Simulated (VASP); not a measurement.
# C (C2/m) in VASP: a series of runs

The runs below take C through single point, with PBEsol.

Program: VASP 6.6.1. These are calculated values, not measurements. Logs are shortened: lines on timing, memory, paths and dates and some standing lists are left out, and cuts for length are marked.

## (1) The cell of the first run

The structure is monoclinic, space group C2/m (No. 12). The conventional cell has a = 4.259 Å, b = 2.459 Å, c = 11.002 Å, α = 90.00°, β = 101.16°, γ = 90.00°. C (site symmetry m) has 3 C at 1.42 Å within 1.9 Å. Within 1.9 Å of C (site symmetry m) lie 3 C at 1.42 Å. Within 1.9 Å of C (site symmetry m) lie 3 C at 1.42 Å.

## (2) Single point, PBEsol (the part above a cut slid along it)

The input, INCAR:

```
SYSTEM = C
PREC = Accurate ; ENCUT = 520
EDIFF = 1E-6 ; ISMEAR = 0
SIGMA = 0.05 ; LREAL = .FALSE.
LASPH = .TRUE. ; NELM = 80
ALGO = Normal ; ISIF = 2
LWAVE = .FALSE. ; LCHARG = .FALSE.
GGA = PS ; NBANDS = 21
ISYM = 0
```

The input, KPOINTS:

```
Automatic mesh
0
G
  15 15 3
  0 0 0
```

The input, POSCAR:

```
C
1.0
   -2.4589102530      0.0000000000      0.0000000000
   -1.2294551265     -2.1294787447      0.0000000000
   -0.6147275632     -1.0647393724     10.7943044874
C
6
Direct
    0.6666666667      0.5833551990      0.1666229354
    1.0000000000     -0.4166448010      0.8332896020
    0.3333333333      0.0833551990      0.4999562687
    0.6666666667      0.2499948010      0.8333437313
    1.0000000000      0.7499948010      0.5000103980
    0.3333333333      0.2499948010      0.1666770646
```

Potentials or basis: VASP PAW PBE potentials, release 64 (C).

Command:

```
> cat potpaw_PBE.64/C/POTCAR > POTCAR
> mpirun -np 1 vasp_std > vasp.out
```

OUTCAR:

```text
SYSTEM = C
   PREC = Accurate
   ENCUT = 520
   EDIFF = 1E-6
   ISMEAR = 0
   LREAL = .FALSE.
   LASPH = .TRUE.
   NELM = 80
   ISIF = 2
   GGA = PS
   ISYM = 0

 ion  position               nearest neighbor table
   1  0.667  0.583  0.167-   6 1.42   6 1.42   6 1.42
   2  0.000  0.583  0.833-   4 1.42   4 1.42   4 1.42
   3  0.333  0.083  0.500-   5 1.42   5 1.42   5 1.42
   4  0.667  0.250  0.833-   2 1.42   2 1.42   2 1.42
   5  0.000  0.750  0.500-   3 1.42   3 1.42   3 1.42
   6  0.333  0.250  0.167-   1 1.42   1 1.42   1 1.42

IMPORTANT INFORMATION: All symmetrisations will be switched off!
NOSYMM: (Re-)initialisation of all symmetry stuff for point group C_1.

----------------------------------------------------------------------------------------

                                     Primitive cell

  volume of cell :      56.5211

  direct lattice vectors                    reciprocal lattice vectors
    -2.458910253  0.000000000  0.000000000    -0.406684221  0.234799244  0.000000000
    -1.229455126 -2.129478745  0.000000000     0.000000000 -0.469598489 -0.046320724
    -0.614727563 -1.064739372 10.794304487     0.000000000  0.000000000  0.092641448

  length of vectors
     2.458910253  2.458910253 10.864095419     0.469598489  0.471877473  0.092641448

  position of ions in fractional coordinates (direct lattice)
     0.666666667  0.583355199  0.166622935
     1.000000000  0.583355199  0.833289602
     0.333333333  0.083355199  0.499956269
     0.666666667  0.249994801  0.833343731
     1.000000000  0.749994801  0.500010398
     0.333333333  0.249994801  0.166677065

  ion indices of the primitive-cell ions
   primitive index   ion index
                 1           1
                 2           2
                 3           3
                 4           4
                 5           5
                 6           6

----------------------------------------------------------------------------------------

 KPOINTS: Automatic mesh

Automatic generation of k-mesh.
 Grid dimensions read from file:
 generate k-points for:   15   15    3

 Generating k-lattice:

  Cartesian coordinates                     Fractional coordinates (reciprocal lattice)
    -0.027112281  0.015653283  0.000000000     0.066666667  0.000000000  0.000000000
     0.000000000 -0.031306566 -0.003088048     0.000000000  0.066666667  0.000000000
     0.000000000  0.000000000  0.030880483     0.000000000  0.000000000  0.333333333

  Length of vectors
     0.031306566  0.031458498  0.030880483

  Shift w.r.t. Gamma in fractional coordinates (k-lattice)
     0.000000000  0.000000000  0.000000000

 -----------------------------------------------------------------------------
|                                                                             |
|           W    W    AA    RRRRR   N    N  II  N    N   GGGG   !!!           |
|           W    W   A  A   R    R  NN   N  II  NN   N  G    G  !!!           |
|           W    W  A    A  R    R  N N  N  II  N N  N  G       !!!           |
|           W WW W  AAAAAA  RRRRR   N  N N  II  N  N N  G  GGG   !            |
|           WW  WW  A    A  R   R   N   NN  II  N   NN  G    G                |
|           W    W  A    A  R    R  N    N  II  N    N   GGGG   !!!           |
|                                                                             |
|     Your reciprocal lattice and k-lattice belong to different lattice       |
|     classes:                                                                |
|                                                                             |
|        The reciprocal lattice is body-centered orthorhombic,                |
|        whereas your k-lattice is base-centered monoclinic.                  |
|                                                                             |
|     Results are often still useful ...                                      |
|                                                                             |
 -----------------------------------------------------------------------------

 WARNING: IBZKPT: internal override: KBLOWUP is changed to .FALSE.
      ... skipping the blow-up phase ...

 Subroutine IBZKPT returns following result:
 ===========================================

 Found    338 irreducible k-points:

 Following reciprocal coordinates:
            Coordinates               Weight
  0.000000  0.000000  0.000000      1.000000
  0.066667  0.000000  0.000000      2.000000
  0.133333  0.000000 -0.000000      2.000000
  0.200000  0.000000 -0.000000      2.000000
  0.266667  0.000000 -0.000000      2.000000
  0.333333  0.000000 -0.000000      2.000000
[... 16 lines left out ...]
 -0.066667  0.066667 -0.000000      2.000000
  0.000000  0.133333 -0.000000      2.000000
 [... further k-points ...]
   k-points           NKPTS =    338   k-points in BZ     NKDIM =    338   number of bands    NBANDS=     21
   number of dos      NEDOS =    301   number of ions     NIONS =      6
   total plane-waves  NPLWV =  27216
   dimension x,y,z NGX =    18 NGY =   18 NGZ =   84
   dimension x,y,z NGXF=    36 NGYF=   36 NGZF=  168
   ions per type =               6
   NGX,Y,Z   is equivalent  to a cutoff of  12.17, 12.17, 12.85 a.u.
   NGXF,Y,Z  is equivalent  to a cutoff of  24.34, 24.34, 25.71 a.u.
 SYSTEM =  C
   PREC   = accura    normal or accurate (medium, high low for compatibility)
   ISTART =      0    job   : 0-new  1-cont  2-samecut
   ICHARG =      2    charge: 1-file 2-atom 10-const
   ISPIN  =      1    spin polarized calculation?
   LNONCOLLINEAR =      F non collinear calculations
   LSORBIT =      F    spin-orbit coupling
   LASPH  =      T    aspherical Exc in radial PAW
   ENCUT  =  520.0 eV  38.22 Ry    6.18 a.u.   4.57  4.57 20.20*2*pi/ulx,y,z
   NELM   =     80;   NELMIN=  2; NELMDL= -5     # of ELM steps
   EDIFF  = 0.1E-05   stopping-criterion for ELM
   LREAL  =      F    real-space projection
   EDIFFG = 0.1E-04   stopping-criterion for IOM
   NSW    =      0    number of steps for IOM
   IBRION =     -1    ionic relax: 0-MD 1-quasi-New 2-CG
   NFREE  =      0    steps in history (QN), initial steepest desc. (CG)
   ISIF   =      2    stress and relaxation
   ISYM   =      0    0-nonsym 1-usesym 2-fastsym
   POTIM  = 0.5000    time-step for ionic-motion
   TEBEG  =    0.0;   TEEND  =   0.0 temperature during run
   PSTRESS=    0.0 pullay stress
   NELECT =      24.0000    total number of electrons
   NUPDOWN=      -1.0000    fix difference up-down
   EMIN   =  10.00;   EMAX   =-10.00  energy-range for DOS
   EFERMI =   0.00;   METHOD = LEGACY
   ISMEAR =     0;   SIGMA  =   0.05  broadening in eV -4-tet -1-fermi 0-gaus
   EFERMI_NEDOS =   21; number of points for ismear=-14 and -15
   IALGO  =     38    algorithm
   IMIX   =      4    mixing-type and parameters
     AMIX     =   0.40;   BMIX     =  1.00
     AMIX_MAG =   1.60;   BMIX_MAG =  1.00
  volume/ion in A,a.u.               =       9.42        63.57
  Fermi-wavevector in a.u.,A,eV,Ry     =   1.230481  2.325273 20.600367  1.514084
  Thomas-Fermi vector in A             =   2.365328
   LORBIT       =      0    0 simple, 1 ext, 2 COOP (PROOUT), +10 PAW based schemes
   GGA     = PS    functional components
   LHFCALC =     F    Hartree Fock is set to
   AEXX    =    0.0000 exact exchange contribution
   IVDW    =     0    specifies the selected vdW correction
   LEPSILON=     F    determine dielectric tensor
   LRPA    =     F    only Hartree local field effects (RPA)
 non-spin polarized calculation
 Gauss-broadening in eV      SIGMA  =   0.05
  energy-cutoff  :      520.00
  volume of cell :       56.52
 maximum number of plane-waves:      1549
   NGX =  9   NGY =  9   NGZ = 41

 number of electron      23.9999994 magnetization

 Free energy of the ion-electron system (eV)
  ---------------------------------------------------
  ext. energy  EPLUGINS =         0.00000000
  ---------------------------------------------------
  free energy    TOTEN  =       -57.86282893 eV

  energy without entropy =      -57.86262853  energy(sigma->0) =      -57.86272873

 E-fermi :   4.0522     XC(G=0): -10.0657

 val. band max:        4.0043706171   @ k =   0.3333  -0.3333   0.3333
 cond. band min:       4.0999027150   @ k =   0.3333  -0.3333   0.3333
 fundamental gap:      0.0955320978
 Fermi energy:         4.0521520748

 k-point     1 :       0.0000    0.0000    0.0000
  band No.  band energies     occupation
      1     -15.5683      2.00000
      2     -15.4383      2.00000
      3     -15.4375      2.00000
      4      -3.9979      2.00000
      5      -3.9955      2.00000
      6      -2.9135      2.00000
[... 13 lines left out ...]
     20      12.4198      0.00000
     21      12.4236      0.00000

 k-point     2 :       0.0667    0.0000    0.0000
  band No.  band energies     occupation
      1     -15.4621      2.00000
      2     -15.3330      2.00000
      3     -15.3322      2.00000
      4      -3.8698      2.00000
      5      -3.8673      2.00000
      6      -2.7903      2.00000
[... 13 lines left out ...]
     20      12.8746      0.00000
     21      12.8776      0.00000

 k-point     3 :       0.1333    0.0000   -0.0000
  band No.  band energies     occupation
      1     -15.1440      2.00000
      2     -15.0176      2.00000
      3     -15.0169      2.00000
      4      -3.4874      2.00000
      5      -3.4847      2.00000
      6      -2.4233      2.00000
[... 13 lines left out ...]
     20      14.1304      0.00000
     21      14.1348      0.00000

 k-point     4 :       0.2000    0.0000   -0.0000
  band No.  band energies     occupation
      1     -14.6164      2.00000
      2     -14.4945      2.00000
      3     -14.4939      2.00000
      4      -2.8573      2.00000
      5      -2.8539      2.00000
      6      -2.0610      2.00000
[... 13 lines left out ...]
     20      12.7549      0.00000
     21      12.9547      0.00000

 k-point     5 :       0.2667    0.0000   -0.0000
  band No.  band energies     occupation
      1     -13.8834      2.00000
      2     -13.7677      2.00000
      3     -13.7670      2.00000
      4      -3.8088      2.00000
      5      -3.7659      2.00000
      6      -3.7653      2.00000
[... 13 lines left out ...]
     20      13.0769      0.00000
     21      13.0852      0.00000

 k-point     6 :       0.3333    0.0000   -0.0000
  band No.  band energies     occupation
      1     -12.9524      2.00000
      2     -12.8444      2.00000
      3     -12.8435      2.00000
      4      -5.5906      2.00000
      5      -5.5358      2.00000
      6      -5.5353      2.00000
[... 13 lines left out ...]
     20      14.0541      0.00000
     21      14.0640      0.00000

 k-point     7 :       0.4000    0.0000   -0.0000
  band No.  band energies     occupation
      1     -11.8381      2.00000
      2     -11.7398      2.00000
      3     -11.7381      2.00000
      4      -7.3077      2.00000
      5      -7.2418      2.00000
      6      -7.2415      2.00000
[... 13 lines left out ...]
     20      15.2082      0.00000
     21      15.2309      0.00000
[... 291 lines left out ...]
      1     -13.3646      2.00000
      2     -13.2575      2.00000
      3     -13.2486      2.00000
      4      -4.6787      2.00000
      5      -4.6324      2.00000
      6      -4.6293      2.00000
[... 13 lines left out ...]
     20      13.4366      0.00000
     21      13.7281      0.00000

 k-point    21 :      -0.2000    0.0667    0.0000
  band No.  band energies     occupation
      1     -14.1966      2.00000
      2     -14.0830      2.00000
      3     -14.0734      2.00000
      4      -2.9437      2.00000
      5      -2.9093      2.00000
      6      -2.9075      2.00000
[... 13 lines left out ...]
     20      12.7870      0.00000
     21      12.9590      0.00000

 k-point    22 :      -0.1333    0.0667    0.0000
  band No.  band energies     occupation
      1     -14.8269      2.00000
      2     -14.7083      2.00000
      3     -14.6981      2.00000
      4      -3.1422      2.00000
      5      -3.0691      2.00000
      6      -2.0618      2.00000
[... 13 lines left out ...]
     20      13.2910      0.00000
     21      13.4546      0.00000

 k-point    23 :      -0.0667    0.0667   -0.0000
  band No.  band energies     occupation
      1     -15.2497      2.00000
      2     -15.1277      2.00000
      3     -15.1171      2.00000
      4      -3.6499      2.00000
      5      -3.5747      2.00000
      6      -2.5471      2.00000
[... 13 lines left out ...]
     20      13.5682      0.00000
     21      13.5712      0.00000

 k-point    24 :       0.0000    0.1333   -0.0000
  band No.  band energies     occupation
      1     -15.1432      2.00000
      2     -15.0282      2.00000
      3     -15.0072      2.00000
      4      -3.5577      2.00000
      5      -3.4073      2.00000
      6      -2.4310      2.00000
[... 13 lines left out ...]
     20      14.1248      0.00000
     21      14.1344      0.00000

 [... further k-points ...]

------------------------ aborting loop because EDIFF is reached ----------------------------------------

  FORCE on cell =-STRESS in cart. coord.  units (eV):
  Direction    XX          YY          ZZ          XY          YZ          ZX
  --------------------------------------------------------------------------------------
  -------------------------------------------------------------------------------------
  Total        0.3392731      0.3313836      0.0432160     -0.0068380     -0.0232457      0.0401201
  in kB        9.6172159      9.3935751      1.2250244     -0.1938331     -0.6589347      1.1372662
  external PRESSURE =       6.7452718 kB  Pullay stress =       0.0000000 kB

 VOLUME and BASIS-vectors are now :
 -----------------------------------------------------------------------------
  energy-cutoff  :      520.00
  volume of cell :       56.52
      direct lattice vectors                 reciprocal lattice vectors
    -2.458910253  0.000000000  0.000000000    -0.406684221  0.234799244  0.000000000
    -1.229455126 -2.129478745  0.000000000     0.000000000 -0.469598489 -0.046320724
    -0.614727563 -1.064739372 10.794304487     0.000000000  0.000000000  0.092641448

 POSITION                                       TOTAL-FORCE (eV/Angst)
 -----------------------------------------------------------------------------------
     -2.45891     -1.41965      1.79858         0.003982     -0.002300      0.013216
     -1.22946     -2.12948      8.99478        -0.005190      0.002999     -0.003202
     -1.22946     -0.70983      5.39668         0.001939     -0.001120     -0.000338
     -2.45891     -1.41965      8.99537        -0.003981      0.002300     -0.013215
     -1.22946     -2.12948      5.39726        -0.001940      0.001118      0.000340
     -1.22946     -0.70983      1.79916         0.005191     -0.002998      0.003200
 -----------------------------------------------------------------------------------
    total drift:                               -0.000006     -0.000003     -0.000009

  FREE ENERGIE OF THE ION-ELECTRON SYSTEM (eV)
  ---------------------------------------------------
  free  energy   TOTEN  =       -57.8628289343 eV

  energy  without entropy=      -57.8626285330  energy(sigma->0) =      -57.86272873
```

It took 5 min on 1 thread of Intel Xeon Platinum 8488C (Sapphire Rapids), shared host; peak memory 0.37 GiB.

Results:

- Free energy: -57.8628 eV
- Pressure: 0.7 GPa
- Largest force: 0.014 eV/Å

Forces in eV/Å, atoms in the order of the input:
```
C    0.004 -0.002  0.013
C   -0.005  0.003 -0.003
C    0.002 -0.001  0.000
C   -0.004  0.002 -0.013
C   -0.002  0.001  0.000
C    0.005 -0.003  0.003
```

Stress tensor (GPa, compression positive):
```
 0.96 -0.02  0.11
-0.02  0.94 -0.07
 0.11 -0.07  0.12
```

Caveat: the cell differs from its parent crystal (the part above a cut slid along it); this functional lacks dispersion, which binds layers or chains, so the pressure and a relaxed spacing across them are unreliable; the PAW data sets were made with another functional, which shifts forces and pressure a little.

## (3) Single point, PBEsol (the part above a cut slid along it)

The input, INCAR:

```
SYSTEM = C
PREC     = Accurate       ! precision mode
ENCUT    = 520            ! plane-wave cutoff, eV
EDIFF    = 1E-7           ! SCF threshold, eV
ISMEAR   = 0              ! smearing method
SIGMA    = 0.05           ! smearing width, eV
LREAL    = .False.        ! projectors in reciprocal space
LASPH    = .True.         ! aspherical terms in the spheres
NELM     = 80             ! most SCF steps
ALGO     = Normal         ! electronic algorithm
ISIF     = 2              ! what is computed and relaxed
LWAVE    = .False.        ! write WAVECAR
LCHARG   = .True.         ! write CHGCAR
GGA      = PS             ! functional
LELF     = .True.         ! ELF
LVHAR    = .True.       
ISYM     = 0            
NBANDS   = 21             ! bands
```

The input, KPOINTS:

```
Automatic mesh
0
Gamma
  15 15 3
  0 0 0
```

The input, POSCAR:

```
C
1.0
   -2.4589102530      0.0000000000      0.0000000000
   -1.2294551265     -2.1294787447      0.0000000000
   -1.2294551265     -1.4196524965     10.7943044874
C
6
Direct
    0.6388961774      0.5555847098      0.1666229354
    0.8611183997     -0.5555264014      0.8332896020
    0.2500072886      0.0000291542      0.4999562687
    0.5277760448      0.1111041791      0.8333437313
    0.9166649337      0.6666597347      0.5000103980
    0.3055538226      0.2222152902      0.1666770646
```

Potentials or basis: VASP PAW PBE potentials, release 64 (C).

Command:

```
> cat potpaw_PBE.64/C/POTCAR > POTCAR
> mpirun -np 1 vasp_std > vasp.out
```

It took 5.4 min on 1 thread of Intel Xeon Platinum 8488C (Sapphire Rapids), shared host; peak memory 0.36 GiB.

The run converged. Its results:

- Free energy: -57.8635 eV
- Pressure: 0.7 GPa
- Largest force: 0.012 eV/Å

Forces on the atoms (eV/Å):
```
C    0.000 -0.007  0.010
C    0.000  0.006 -0.007
C    0.000 -0.001 -0.001
C    0.000  0.007 -0.010
C    0.000  0.001  0.001
C    0.000 -0.006  0.007
```

Stress tensor (GPa, compression positive):
```
 0.93  0.00  0.00
 0.00  0.97 -0.16
 0.00 -0.16  0.11
```

Caveat: the cell differs from its parent crystal (the part above a cut slid along it); this functional lacks dispersion, which binds layers or chains, so the pressure and a relaxed spacing across them are unreliable; the PAW data sets were made with another functional, which shifts forces and pressure a little.
